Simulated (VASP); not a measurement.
Input of a VASP 6.6.1 run:

File INCAR:

```
  PREC = Accurate
  ENCUT = 520
  EDIFF = 1E-6
  ISMEAR = 0
  SIGMA = 0.01
  LREAL = Auto
  LASPH = True
  NELM = 120
  ALGO = Normal
  ISIF = 2
  LWAVE = False
  LCHARG = False
  GGA = PE
  NBANDS = 96
  NELECT = 144.0
  GGA_COMPAT = False
```

KPOINTS

```
Automatic mesh
0
Gamma
  1 1 1
  0.25 0.25 0.25
```

POSCAR

```
B18SN17
1.0
    7.4650312809      0.0000000000      0.0000000000
   -3.7325156404      6.4649067293      0.0000000000
    0.0000000000      0.0000000000      6.4954828800
B N S
18 17 1
Direct
    0.1123697482      0.2211454470      0.2328106332
    0.2192471460      0.1100466915      0.7604715804
    0.1148889815      0.5564788419      0.2141832491
    0.2193620448      0.4437850185      0.7593139775
    0.1147861727      0.8882250386      0.2191064652
    0.2194184334      0.7770468592      0.7504647014
    0.4358556401      0.1990094820      0.2531234205
    0.5527014894      0.1102421801      0.7589986942
    0.4362145169      0.5669257028      0.2533342072
    0.5527434538      0.4437266061      0.7824522289
    0.4463251077      0.8879317761      0.2140566453
    0.5526746070      0.7771859597      0.7592293172
    0.7815487170      0.2213470863      0.2295079471
    0.8860970974      0.1104521079      0.7477936333
    0.8039587642      0.5670207516      0.2505960337
    0.8863835799      0.4438186944      0.7598968660
    0.7816817495      0.8904663508      0.2310192042
    0.8864566724      0.7772598329      0.7609210171
    0.1089712763      0.2211692978      0.7532504276
    0.2214573216      0.1081878261      0.2293976508
    0.1087434811      0.5544285788      0.7503767727
    0.2219319503      0.4441189097      0.2267610025
    0.1086484730      0.8877023898      0.7516095995
    0.2250299499      0.7778130229      0.2156662881
    0.4417272239      0.2206040990      0.7764272414
    0.5587548467      0.1087552819      0.2251401455
    0.4418338437      0.5547263221      0.7760352728
    0.4420707329      0.8878730110      0.7502667314
    0.5587932026      0.7808203586      0.2231684672
    0.7752459690      0.2213893621      0.7507908706
    0.8913669115      0.1115208132      0.2331282951
    0.7759500693      0.5547409744      0.7781886641
    0.8940575812      0.4440155929      0.2222491768
    0.7752540054      0.8875563460      0.7525203429
    0.8947117742      0.7815261352      0.2281685778
    0.5595447082      0.4448241178      0.3816721076
```

Potentials or basis: VASP PAW PBE potentials, release 64 (B, N, S).

Command:

```console
$ cat potpaw_PBE.64/B/POTCAR potpaw_PBE.64/N/POTCAR potpaw_PBE.64/S/POTCAR > POTCAR
$ mpirun -np 1 vasp_std > vasp.out
```

(1) Predict the largest force.

Results:

(1) 0.308 eV/Å.

Caveat: the cell carries a net charge on a neutralising background, which shifts energy and pressure.

The PBE single point behind this (36 atoms in its input) needed 7.6 min of wall time on one MPI rank of Intel Xeon 8481C. The host was shared with other jobs, which can slow a run.
